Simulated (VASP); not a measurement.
# Pr2F (Pn-3m) in VASP: relaxation of cell and atoms with PBE

Aim: the relaxation of cell and atoms of Pr2F with PBE.

All numbers are computed with VASP 6.6.1; they aren't measurements. Logs are shortened: lines on timing, memory, paths and dates and some standing lists are left out, and cuts for length are marked.

## (1) The cell of the first run

The structure is cubic, space group Pn-3m (No. 224). The conventional cell has a = 5.584 Å, b = 5.584 Å, c = 5.584 Å, α = 90.00°, β = 90.00°, γ = 90.00°. Pr (site symmetry -3m) has 2 F at 2.42 Å within 3.2 Å. Within 3.2 Å of F (site symmetry -43m) lie 4 Pr at 2.42 Å.

The cell was built from a structure type or drawn by symmetry, and may not be a known phase.

## (2) Relaxation of cell and atoms, PBE

INCAR reads:

```
  ALGO = Normal
  EDIFF = 1E-7
  EDIFFG = -0.01
  ENCUT = 600
  GGA = PE
  GGA_COMPAT = F
  IBRION = 2
  ISIF = 3
  ISMEAR = 0
  LASPH = T
  LCHARG = F
  LMAXMIX = 6
  LREAL = F
  LWAVE = F
  NELM = 200
  NELMIN = 4
  NSW = 100
  PREC = Accurate
  SIGMA = 0.1
```

KPOINTS reads:

```
k-points
0
Gamma
  8 8 8
```

POSCAR reads:

```
Pr2F
1.0
    5.5842267649      0.0000000000      0.0000000000
    0.0000000000      5.5842267649      0.0000000000
    0.0000000000      0.0000000000      5.5842267649
Pr F
4 2
Direct
    0.2500000000      0.2500000000      0.2500000000
    0.7500000000      0.7500000000      0.2500000000
    0.2500000000      0.7500000000      0.7500000000
    0.7500000000      0.2500000000      0.7500000000
    0.0000000000      0.0000000000      0.0000000000
    0.5000000000      0.5000000000      0.5000000000
```

Potentials or basis: VASP PAW PBE potentials, release 64 (Pr_3, F), 4f in core.

Started as:

```
cat potpaw_PBE.64/Pr_3/POTCAR potpaw_PBE.64/F/POTCAR > POTCAR
mpirun -np 1 vasp_std > vasp.out
```

OUTCAR:

```text
EDIFF = 1E-7
   EDIFFG = -0.01
   ENCUT = 600
   GGA = PE
   IBRION = 2
   ISIF = 3
   ISMEAR = 0
   LASPH = T
   LREAL = F
   NELM = 200
   NELMIN = 4
   NSW = 100
   PREC = Accurate

 ion  position               nearest neighbor table
   1  0.250  0.250  0.250-   5 2.42   6 2.42
   2  0.750  0.750  0.250-   5 2.42   6 2.42
   3  0.250  0.750  0.750-   5 2.42   6 2.42
   4  0.750  0.250  0.750-   5 2.42   6 2.42
   5  0.000  0.000  0.000-   1 2.42   2 2.42   3 2.42   4 2.42
   6  0.500  0.500  0.500-   1 2.42   2 2.42   3 2.42   4 2.42

  LATTYP: Found a simple cubic cell.
 ALAT       =     5.5842267649

  Lattice vectors:

 A1 = (   5.5842267649,   0.0000000000,   0.0000000000)
 A2 = (   0.0000000000,   5.5842267649,   0.0000000000)
 A3 = (   0.0000000000,   0.0000000000,   5.5842267649)

Analysis of symmetry for initial positions (statically):
=====================================================================
 Subroutine PRICEL returns:
 Original cell was already a primitive cell.

 Routine SETGRP: Setting up the symmetry group for a
 simple cubic supercell.

 Subroutine GETGRP returns: Found 48 space group operations
 (whereof 24 operations were pure point group operations)
 out of a pool of 48 trial point group operations.

The static configuration has the point symmetry T_d .
 The point group associated with its full space group is O_h .

Analysis of symmetry for dynamics (positions and initial velocities):
=====================================================================
 Subroutine PRICEL returns:
 Original cell was already a primitive cell.

 Routine SETGRP: Setting up the symmetry group for a
 simple cubic supercell.

 Subroutine GETGRP returns: Found 48 space group operations
 (whereof 24 operations were pure point group operations)
 out of a pool of 48 trial point group operations.

The dynamic configuration has the point symmetry T_d .
 The point group associated with its full space group is O_h .

 Subroutine INISYM returns: Found 48 space group operations
 (whereof 24 operations are pure point group operations),
 and found     1 'primitive' translations

----------------------------------------------------------------------------------------

                                     Primitive cell

  volume of cell :     174.1362

[... 102 lines left out ...]
   ISIF   =      3    stress and relaxation
   ISYM   =      2    0-nonsym 1-usesym 2-fastsym
   POTIM  = 0.5000    time-step for ionic-motion
   TEBEG  =    0.0;   TEEND  =   0.0 temperature during run
   PSTRESS=    0.0 pullay stress
   NELECT =      58.0000    total number of electrons
   NUPDOWN=      -1.0000    fix difference up-down
   EMIN   =  10.00;   EMAX   =-10.00  energy-range for DOS
   EFERMI =   0.00;   METHOD = LEGACY
   ISMEAR =     0;   SIGMA  =   0.10  broadening in eV -4-tet -1-fermi 0-gaus
   EFERMI_NEDOS =   21; number of points for ismear=-14 and -15
   IALGO  =     38    algorithm
   IMIX   =      4    mixing-type and parameters
     AMIX     =   0.40;   BMIX     =  1.00
     AMIX_MAG =   1.60;   BMIX_MAG =  1.00
  volume/ion in A,a.u.               =      29.02       195.85
  Fermi-wavevector in a.u.,A,eV,Ry     =   1.134805  2.144470 17.521333  1.287782
  Thomas-Fermi vector in A             =   2.271509
   LORBIT       =      0    0 simple, 1 ext, 2 COOP (PROOUT), +10 PAW based schemes
   GGA     = PE    functional components
   LHFCALC =     F    Hartree Fock is set to
   AEXX    =    0.0000 exact exchange contribution
   IVDW    =     0    specifies the selected vdW correction
   LEPSILON=     F    determine dielectric tensor
   LRPA    =     F    only Hartree local field effects (RPA)
 conjugate gradient relaxation of ions
 non-spin polarized calculation
 Gauss-broadening in eV      SIGMA  =   0.10
  energy-cutoff  :      600.00
  volume of cell :      174.14
 maximum number of plane-waves:      5846
 NGX is ok and might be reduce to    48
   NGX = 23   NGY = 23   NGZ = 23

--------------------------------------- Ionic step        1  -------------------------------------------

 number of electron      58.0000024 magnetization

 Free energy of the ion-electron system (eV)
  ---------------------------------------------------
  ext. energy  EPLUGINS =         0.00000000
  ---------------------------------------------------
  free energy    TOTEN  =       -32.79886230 eV

  energy without entropy =      -32.77488188  energy(sigma->0) =      -32.78687209

------------------------ aborting loop because EDIFF is reached ----------------------------------------

  FORCE on cell =-STRESS in cart. coord.  units (eV):
  Direction    XX          YY          ZZ          XY          YZ          ZX
  --------------------------------------------------------------------------------------
  -------------------------------------------------------------------------------------
  Total       -0.3607507     -0.3607507     -0.3607507      0.0000000      0.0000000      0.0000000
  in kB       -3.3191631     -3.3191631     -3.3191631      0.0000000      0.0000000      0.0000000
  external PRESSURE =      -3.3191631 kB  Pullay stress =       0.0000000 kB
[... 67 lines left out ...]
--------------------------------------- Ionic step        3  -------------------------------------------

 number of electron      58.0000020 magnetization

 Free energy of the ion-electron system (eV)
  ---------------------------------------------------
  ext. energy  EPLUGINS =         0.00000000
  ---------------------------------------------------
  free energy    TOTEN  =       -32.80004759 eV

  energy without entropy =      -32.77614208  energy(sigma->0) =      -32.78809483

 E-fermi :   3.4951     XC(G=0):  -9.3461

 val. band max:        3.4839304140   @ k =   0.5000   0.2500   0.1250
 cond. band min:       3.5044341171   @ k =   0.3750   0.3750   0.0000
 fundamental gap:      0.0205037031
 Fermi energy:         3.4950710491

 k-point     1 :       0.0000    0.0000    0.0000
  band No.  band energies     occupation
      1     -33.4389      2.00000
      2     -33.3231      2.00000
      3     -33.3231      2.00000
      4     -33.3231      2.00000
      5     -23.3783      2.00000
      6     -22.9769      2.00000
[... 877 lines left out ...]
     33       4.3978      0.00000
     34       4.4200      0.00000

 [... further k-points ...]

------------------------ aborting loop because EDIFF is reached ----------------------------------------

  FORCE on cell =-STRESS in cart. coord.  units (eV):
  Direction    XX          YY          ZZ          XY          YZ          ZX
  --------------------------------------------------------------------------------------
  -------------------------------------------------------------------------------------
  Total        0.0009735      0.0009735      0.0009735      0.0000000     -0.0000000      0.0000000
  in kB        0.0090161      0.0090161      0.0090161      0.0000000     -0.0000000      0.0000000
  external PRESSURE =       0.0090161 kB  Pullay stress =       0.0000000 kB
[... 21 lines left out ...]
  FREE ENERGIE OF THE ION-ELECTRON SYSTEM (eV)
  ---------------------------------------------------
  free  energy   TOTEN  =       -32.8000475934 eV

  energy  without entropy=      -32.7761420758  energy(sigma->0) =      -32.78809483

 reached required accuracy - stopping structural energy minimisation
```

Run time: 5.5 min. Hardware: 1 thread of Intel Xeon 6975P-C (Granite Rapids), shared host; peak memory 0.46 GiB.

What came out:

```
Free energy                           : -32.8000 eV
Relaxed volume                        : 28.83 Å³/atom
Relaxed cell                          : a = 5.572 Å, b = 5.572 Å, c = 5.572 Å, α = 90.00°, β = 90.00°, γ = 90.00°
Space group after relaxing (to 0.1 Å) : Pn-3m (No. 224)
Energy gained by relaxing             : 0.2 meV/atom
Ionic steps                           : 3
Pressure after relaxing               : 0.0 GPa
Band gap on the k mesh                : zero (bands 29 and 30 overlap by 2.03 eV)
```

The path:
```tsv
step	energy change (eV)	largest force (eV/Å)	pressure (GPa)	volume (Å³)
1	0.0000	0.0000	-0.33	174.14
2	-0.0011	0.0000	0.11	172.63
3	-0.0012	0.0000	0.00	173.00
```

Final structure:
```
Pr F
1.0
     5.57204    0.00000    0.00000
     0.00000    5.57204    0.00000
     0.00000    0.00000    5.57204
Pr F
4 2
Direct
  0.25000 0.25000 0.25000
  0.75000 0.75000 0.25000
  0.25000 0.75000 0.75000
  0.75000 0.25000 0.75000
  0.00000 0.00000 0.00000
  0.50000 0.50000 0.50000
```

Caveat: spin-orbit coupling is left out, which moves the levels of the heavy elements; the 4f electrons are frozen in the core, so they carry no moment and show no levels; the run has no spin polarisation. With open d or f shells a metallic result of PBE can be an artefact of self-interaction; +U or a hybrid may open a gap.
